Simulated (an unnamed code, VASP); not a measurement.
Two plane-wave programs on Cd2HgS3

```xyz
6
Lattice="4.2083 0.0000 0.0000 -2.1042 3.6445 0.0000 0.0000 0.0000 10.2899" Properties=species:S:1:pos:R:3 pbc="T T T"
Cd    0.0000    0.0000    0.0167
Cd    2.1042    1.2148    3.4271
Hg    0.0000    2.4297    6.8520
S     0.0000    0.0000    7.7383
S     0.0000    2.4297    4.2619
S     2.1042    1.2148    0.8562
```

Alike in both runs: functional PBE; k mesh 12 × 12 × 4; occupations gaussian, width 0.02 eV; no spin polarisation.

The unnamed code relaxed the structure, and its values are those at the end. VASP's run is a single point on that final structure, the one shown.

```csv
,VASP,unnamed code
version,VASP 6.6.1,unnamed code
potentials or method,"VASP PAW PBE potentials, release 64 (Cd, Hg, S)","scalar-relativistic, plane waves, PAW"
plane-wave cutoff (eV),520,420
valence electrons in the cell,54,78
```

|  | VASP | unnamed code | unnamed code less VASP |
| --- | --- | --- | --- |
| gap on the k mesh at the Fermi level (eV) | 0.36 | 0.36 | 0.000 |
| least direct gap on the mesh (eV) | 0.36 | 0.36 | 0.000 |
| pressure (GPa) | 0.3 | 0.0 | -0.27 |

VASP's potentials hold 54 valence electrons a cell and the unnamed code's 78, so a difference there can come from the potentials and not from the codes.

Spin-orbit coupling is off throughout.

Cost of the runs:

|  | unnamed code | VASP |
| --- | --- | --- |
| wall time | 195 s | not given |
| run on | 1 thread | 1 core |
| processor | AMD EPYC 7R43 (Zen 3) | Intel Xeon 6975P-C (Granite Rapids) |
| launch command | `dft run input.yaml --threads 1 --pin off --max-ram 2560MiB --backend cpu --events-out ev --progress --plain --runs-dir out` | `mpirun -np 1 vasp_std > vasp.out` |

Each time is that of a single run on a host shared with other jobs, which can slow it. The unnamed code's time covers its whole relaxation, of 4 steps. The unnamed code was a development build.
